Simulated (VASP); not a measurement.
# Eu2O3 (P-3m1) in VASP: single point with LDA

Aim: the single point of Eu2O3 with LDA.

Program: VASP 6.6.1. These are calculated values, not measurements. Logs are shortened: lines on timing, memory, paths and dates and some standing lists are left out, and cuts for length are marked.

## Step 1: The cell of the first run

Symmetry: P-3m1, No. 164, trigonal system. The conventional cell has a = 3.788 Å, b = 3.788 Å, c = 5.821 Å, α = 90.00°, β = 90.00°, γ = 120.00°. Eu (site symmetry 3m) has 7 O at 2.27 to 2.60 Å within 3.0 Å. O (site symmetry -3m) has 6 Eu at 2.60 Å and 6 O at 2.98 Å within 3.4 Å. O (site symmetry 3m) has 4 Eu at 2.27 to 2.38 Å and 6 O at 2.81 to 2.98 Å within 3.0 Å.

## Step 2: Single point, LDA, collinear spin, ferromagnetic start

The input, INCAR:

```
PREC = Accurate ; ENCUT = 520
EDIFF = 1E-7 ; ISMEAR = 0
SIGMA = 0.05 ; LREAL = F
LASPH = T ; NELM = 150
ALGO = Normal ; ISIF = 2
LWAVE = F ; LCHARG = F
ISPIN = 2 ; MAGMOM = 4.9 4.9 0 0 0
LORBIT = 11 ; LMAXMIX = 6
GGA = CA ; NBANDS = 38
```

The input, KPOINTS:

```
regular mesh
0
Gamma
  7 7 4
```

The input, POSCAR:

```
Eu2O3
1.0
    3.7883000000      0.0000000000      0.0000000000
   -1.8941500000      3.2807640372      0.0000000000
    0.0000000000      0.0000000000      5.8208370000
Eu O
2 3
Direct
    0.6666670000      0.3333330000      0.7575560000
    0.3333330000      0.6666670000      0.2424440000
    0.0000000000      0.0000000000      0.0000000000
    0.6666670000      0.3333330000      0.3488960000
    0.3333330000      0.6666670000      0.6511040000
```

Potentials or basis: VASP PAW PBE potentials, release 64 (Eu, O).

On the command line:

```console
cat potpaw_PBE.64/Eu/POTCAR potpaw_PBE.64/O/POTCAR > POTCAR
mpirun -np 1 vasp_std > vasp.out
```

OUTCAR:

```text
PREC = Accurate
   ENCUT = 520
   EDIFF = 1E-7
   ISMEAR = 0
   LREAL = F
   LASPH = T
   NELM = 150
   ISIF = 2
   ISPIN = 2
   LORBIT = 11
   GGA = CA

 ion  position               nearest neighbor table
   1  0.667  0.333  0.758-   5 2.27   5 2.27   5 2.27   4 2.38   3 2.60   3 2.60   3 2.60
   2  0.333  0.667  0.242-   4 2.27   4 2.27   4 2.27   5 2.38   3 2.60   3 2.60   3 2.60
   3  0.000  0.000  0.000-   1 2.60   2 2.60   1 2.60   2 2.60   1 2.60   2 2.60
   4  0.667  0.333  0.349-   2 2.27   2 2.27   2 2.27   1 2.38
   5  0.333  0.667  0.651-   1 2.27   1 2.27   1 2.27   2 2.38

  LATTYP: Found a hexagonal cell.
 ALAT       =     3.7883000000
 C/A-ratio  =     1.5365301059

  Lattice vectors:

 A1 = (   3.7883000000,   0.0000000000,   0.0000000000)
 A2 = (  -1.8941500000,   3.2807640372,   0.0000000000)
 A3 = (   0.0000000000,   0.0000000000,   5.8208370000)

Analysis of symmetry for initial positions (statically):
=====================================================================
 Subroutine PRICEL returns:
 Original cell was already a primitive cell.

 Routine SETGRP: Setting up the symmetry group for a
 hexagonal supercell.

 Subroutine GETGRP returns: Found 12 space group operations
 (whereof 12 operations were pure point group operations)
 out of a pool of 24 trial point group operations.

The static configuration has the point symmetry D_3d.

Analysis of symmetry for dynamics (positions and initial velocities):
=====================================================================
 Subroutine PRICEL returns:
 Original cell was already a primitive cell.

 Routine SETGRP: Setting up the symmetry group for a
 hexagonal supercell.

 Subroutine GETGRP returns: Found 12 space group operations
 (whereof 12 operations were pure point group operations)
 out of a pool of 24 trial point group operations.

The dynamic configuration has the point symmetry D_3d.

Analysis of structural, dynamic, and magnetic symmetry:
=====================================================================
 Subroutine PRICEL returns:
 Original cell was already a primitive cell.

 Routine SETGRP: Setting up the symmetry group for a
 hexagonal supercell.

 Subroutine GETGRP returns: Found 12 space group operations
 (whereof 12 operations were pure point group operations)
 out of a pool of 24 trial point group operations.

The overall configuration has the point symmetry D_3d.

 Subroutine INISYM returns: Found 12 space group operations
 (whereof 12 operations are pure point group operations),
 and found     1 'primitive' translations

----------------------------------------------------------------------------------------

                                     Primitive cell

  volume of cell :      72.3444

  direct lattice vectors                    reciprocal lattice vectors
     3.788300000  0.000000000  0.000000000     0.263970646  0.152403524  0.000000000
    -1.894150000  3.280764037  0.000000000     0.000000000  0.304807048  0.000000000
     0.000000000  0.000000000  5.820837000     0.000000000  0.000000000  0.171796599

  length of vectors
     3.788300000  3.788300000  5.820837000     0.304807048  0.304807048  0.171796599

  position of ions in fractional coordinates (direct lattice)
     0.666667000  0.333333000  0.757556000
     0.333333000  0.666667000  0.242444000
     0.000000000  0.000000000  0.000000000
     0.666667000  0.333333000  0.348896000
     0.333333000  0.666667000  0.651104000

  ion indices of the primitive-cell ions
   primitive index   ion index
                 1           1
                 2           2
                 3           3
                 4           4
                 5           5

----------------------------------------------------------------------------------------

 KPOINTS: regular mesh

Automatic generation of k-mesh.
 Grid dimensions read from file:
 generate k-points for:    7    7    4

 Generating k-lattice:

  Cartesian coordinates                     Fractional coordinates (reciprocal lattice)
     0.037710092  0.021771932  0.000000000     0.142857143  0.000000000  0.000000000
     0.000000000  0.043543864  0.000000000     0.000000000  0.142857143  0.000000000
     0.000000000  0.000000000  0.042949150     0.000000000  0.000000000  0.250000000

  Length of vectors
     0.043543864  0.043543864  0.042949150

  Shift w.r.t. Gamma in fractional coordinates (k-lattice)
     0.000000000  0.000000000  0.000000000

 Subroutine IBZKPT returns following result:
 ===========================================

 Found     28 irreducible k-points:

 Following reciprocal coordinates:
            Coordinates               Weight
  0.000000  0.000000  0.000000      1.000000
  0.142857  0.000000  0.000000      6.000000
  0.285714  0.000000  0.000000      6.000000
  0.428571 -0.000000  0.000000      6.000000
  0.142857  0.142857  0.000000      6.000000
  0.285714  0.142857  0.000000     12.000000
[... 16 lines left out ...]
  0.285714  0.000000  0.500000      6.000000
  0.428571 -0.000000  0.500000      6.000000
 [... further k-points ...]
   k-points           NKPTS =     28   k-points in BZ     NKDIM =     28   number of bands    NBANDS=     38
   number of dos      NEDOS =    301   number of ions     NIONS =      5
   total plane-waves  NPLWV =  37632
   dimension x,y,z NGX =    28 NGY =   28 NGZ =   48
   dimension x,y,z NGXF=    56 NGYF=   56 NGZF=   96
   ions per type =               2   3
   NGX,Y,Z   is equivalent  to a cutoff of  12.29, 12.29, 13.71 a.u.
   NGXF,Y,Z  is equivalent  to a cutoff of  24.58, 24.58, 27.42 a.u.
 SYSTEM =  unknown system
   PREC   = accura    normal or accurate (medium, high low for compatibility)
   ISTART =      0    job   : 0-new  1-cont  2-samecut
   ICHARG =      2    charge: 1-file 2-atom 10-const
   ISPIN  =      2    spin polarized calculation?
   LNONCOLLINEAR =      F non collinear calculations
   LSORBIT =      F    spin-orbit coupling
   LASPH  =      T    aspherical Exc in radial PAW
   ENCUT  =  520.0 eV  38.22 Ry    6.18 a.u.   7.04  7.04 10.82*2*pi/ulx,y,z
   NELM   =    150;   NELMIN=  2; NELMDL= -5     # of ELM steps
   EDIFF  = 0.1E-06   stopping-criterion for ELM
   LREAL  =      F    real-space projection
   EDIFFG = 0.1E-05   stopping-criterion for IOM
   NSW    =      0    number of steps for IOM
   IBRION =     -1    ionic relax: 0-MD 1-quasi-New 2-CG
   NFREE  =      0    steps in history (QN), initial steepest desc. (CG)
   ISIF   =      2    stress and relaxation
   ISYM   =      2    0-nonsym 1-usesym 2-fastsym
   POTIM  = 0.5000    time-step for ionic-motion
   TEBEG  =    0.0;   TEEND  =   0.0 temperature during run
   PSTRESS=    0.0 pullay stress
   NELECT =      52.0000    total number of electrons
   NUPDOWN=      -1.0000    fix difference up-down
   EMIN   =  10.00;   EMAX   =-10.00  energy-range for DOS
   EFERMI =   0.00;   METHOD = LEGACY
   ISMEAR =     0;   SIGMA  =   0.05  broadening in eV -4-tet -1-fermi 0-gaus
   EFERMI_NEDOS =   21; number of points for ismear=-14 and -15
   IALGO  =     38    algorithm
   IMIX   =      4    mixing-type and parameters
     AMIX     =   0.40;   BMIX     =  1.00
     AMIX_MAG =   1.60;   BMIX_MAG =  1.00
  volume/ion in A,a.u.               =      14.47        97.64
  Fermi-wavevector in a.u.,A,eV,Ry     =   1.466474  2.771234 29.259952  2.150546
  Thomas-Fermi vector in A             =   2.582207
   LORBIT       =     11    0 simple, 1 ext, 2 COOP (PROOUT), +10 PAW based schemes
   GGA     = CA    functional components
   LHFCALC =     F    Hartree Fock is set to
   AEXX    =    0.0000 exact exchange contribution
   IVDW    =     0    specifies the selected vdW correction
   LEPSILON=     F    determine dielectric tensor
   LRPA    =     F    only Hartree local field effects (RPA)
 spin polarized calculation
 Gauss-broadening in eV      SIGMA  =   0.05
  energy-cutoff  :      520.00
  volume of cell :       72.34
 maximum number of plane-waves:      1958
   NGX = 15   NGY = 15   NGZ = 21

 number of electron      52.0000000 magnetization       9.8000000

 number of electron      52.0000007 magnetization      11.9999873

 Free energy of the ion-electron system (eV)
  ---------------------------------------------------
  ext. energy  EPLUGINS =         0.00000000
  ---------------------------------------------------
  free energy    TOTEN  =       -55.30406601 eV

  energy without entropy =      -55.29064558  energy(sigma->0) =      -55.29735579

 E-fermi :   2.4427     XC(G=0): -11.6428

 val. band max:        2.4390346443   @ k =   0.4286   0.1429   0.5000
 cond. band min:       2.4624495469   @ k =   0.4286   0.1429   0.2500
 fundamental gap:      0.0234149025
 Fermi energy:         2.4426967860

 spin component 1

 k-point     1 :       0.0000    0.0000    0.0000
  band No.  band energies     occupation
      1     -37.7476      1.00000
      2     -37.6499      1.00000
      3     -17.6368      1.00000
      4     -16.2915      1.00000
      5     -16.2915      1.00000
      6     -16.1418      1.00000
[... 30 lines left out ...]
     37       6.5865      0.00000
     38       7.3137      0.00000
[... 941 lines left out ...]
     37       8.5541      0.00000
     38       8.8748      0.00000

 [... further k-points ...]

 spin component 2

 k-point     1 :       0.0000    0.0000    0.0000
  band No.  band energies     occupation
      1     -35.2441      1.00000
      2     -35.1186      1.00000
      3     -16.5178      1.00000
      4     -14.4548      1.00000
      5     -14.4547      1.00000
      6     -14.3202      1.00000
[... 30 lines left out ...]
     37       7.4545      0.00000
     38       8.2375      0.00000
[... 941 lines left out ...]
     37       9.3873      0.00000
     38       9.5159      0.00000

 [... further k-points ...]
[... 5 lines left out ...]
  --------------------------------------------------------------------------------------
  -------------------------------------------------------------------------------------
  Total       -4.2178672     -4.2178672     -3.2580434      0.0000000      0.0000000      0.0000000
  in kB      -93.4111428    -93.4111428    -72.1543727      0.0000000      0.0000000      0.0000000
  external PRESSURE =     -86.3255527 kB  Pullay stress =       0.0000000 kB

 VOLUME and BASIS-vectors are now :
 -----------------------------------------------------------------------------
  energy-cutoff  :      520.00
  volume of cell :       72.34
      direct lattice vectors                 reciprocal lattice vectors
     3.788300000  0.000000000  0.000000000     0.263970646  0.152403524  0.000000000
    -1.894150000  3.280764037  0.000000000     0.000000000  0.304807048  0.000000000
     0.000000000  0.000000000  5.820837000     0.000000000  0.000000000  0.171796599

 POSITION                                       TOTAL-FORCE (eV/Angst)
 -----------------------------------------------------------------------------------
      1.89415      1.09359      4.40961         0.000000     -0.000000     -0.305212
     -0.00000      2.18718      1.41123        -0.000000      0.000000      0.305212
      0.00000      0.00000      0.00000        -0.000000      0.000000      0.000000
      1.89415      1.09359      2.03087         0.000000      0.000000      0.029896
     -0.00000      2.18718      3.78997        -0.000000      0.000000     -0.029896
 -----------------------------------------------------------------------------------
    total drift:                                0.000000     -0.000000      0.000000

  FREE ENERGIE OF THE ION-ELECTRON SYSTEM (eV)
  ---------------------------------------------------
  free  energy   TOTEN  =       -55.3040660054 eV

  energy  without entropy=      -55.2906455825  energy(sigma->0) =      -55.29735579

 total charge

# of ion       s       p       d       f       tot
--------------------------------------------------
    1        2.038   5.708   0.556   6.269  14.571
    2        2.038   5.708   0.556   6.269  14.571
    3        1.546   3.346   0.000   0.000   4.892
    4        1.556   3.433   0.000   0.000   4.989
    5        1.556   3.433   0.000   0.000   4.989
--------------------------------------------------
tot          8.733  21.629   1.113  12.539  44.014

 magnetization (x)

# of ion       s       p       d       f       tot
--------------------------------------------------
    1       -0.006  -0.082   0.066   6.081   6.059
    2       -0.006  -0.082   0.066   6.081   6.059
    3       -0.003  -0.176   0.000   0.000  -0.179
    4       -0.005  -0.129   0.000   0.000  -0.133
    5       -0.005  -0.129   0.000   0.000  -0.133
--------------------------------------------------
tot         -0.024  -0.596   0.132  12.162  11.673
```

Wall time 6.6 min (1 thread of Intel Xeon Platinum 8488C (Sapphire Rapids), shared host); peak memory 0.27 GiB.

Results:

```yaml
Free_energy: -55.3041 eV
Pressure: -8.6 GPa
Largest_force: 0.305 eV/Å
Band_gap_on_the_k_mesh: zero (filled and empty bands overlap)
Net_moment: 12.00 μB per cell
Site_moments: Eu +6.06; O -0.18, -0.13 μB
Valence_electrons_inside_the_program's_atomic_spheres: Eu 14.57; O 4.89, 4.99
```

Forces in eV/Å, atoms in the order of the input:
```
Eu   0.000  0.000 -0.305
Eu   0.000  0.000  0.305
O    0.000  0.000  0.000
O    0.000  0.000  0.030
O    0.000  0.000 -0.030
```

Levels at points of the mesh, in eV from the Fermi level:
Spin up:
```csv
k point,band 29,band 30,band 31,band 32,band 33,band 34,band 35,band 36
"(0.00, 0.00, 0.00)",-0.33,-0.28,-0.07,0.22,0.22,0.26,3.72,4.14
"(0.00, 0.00, 0.50)",-0.33,-0.33,-0.11,0.12,0.20,0.20,4.77,4.77
```
Spin down:
| k point | band 18 | band 19 | band 20 | band 21 | band 22 | band 23 |
| --- | --- | --- | --- | --- | --- | --- |
| (0.00, 0.00, 0.00) | -1.56 | -1.56 | -1.19 | 3.22 | 3.56 | 3.56 |
| (0.00, 0.00, 0.50) | -2.14 | -1.55 | -1.55 | 3.46 | 3.51 | 3.57 |

Caveat: the PAW data sets were made with another functional, which shifts forces and pressure a little; spin-orbit coupling is left out, which moves the levels of the heavy elements; without U or exact exchange the f levels are misplaced, which can close gaps and shift moments and volumes. With open d or f shells a metallic result of LDA can be an artefact of self-interaction; +U or a hybrid may open a gap.
